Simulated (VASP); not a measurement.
AlN, 2 atoms in the cell. The cell holds a slab with vacuum, 2 atoms: a = 3.121 Å, b = 3.121 Å, c = 17.500 Å, α = 90.00°, β = 90.00°, γ = 120.00°. 

```yaml
Program: VASP 6.6.1
Task: single point
Functional: PBE
Dispersion: D3(BJ)
Potentials_or_basis: VASP PAW PBE potentials, release 64 (Al, N)
Cutoff: 520 eV
k_mesh: 9 × 9 × 1
Occupations: gaussian, width 0.05 eV
Spin: no spin polarisation
Dipole_correction: yes
Further_INCAR_settings: ALGO = Normal; EDIFF = 1e-06; NBANDS = 11; NELMDL = -8
```

Potentials or basis: VASP PAW PBE potentials, release 64 (Al, N).

The run is started by

```sh
$ cat potpaw_PBE.64/Al/POTCAR potpaw_PBE.64/N/POTCAR > POTCAR
$ mpirun -np 1 vasp_std > vasp.out
```

Hardware: 1 thread of Intel Xeon 8259CL (shared host).

Q: How long does it take, and how much memory?

A: Wall time 52 s on 1 thread of Intel Xeon 8259CL, with other jobs on the host, peak memory 0.27 GiB. Counts: scf iterations 23, k points 12.
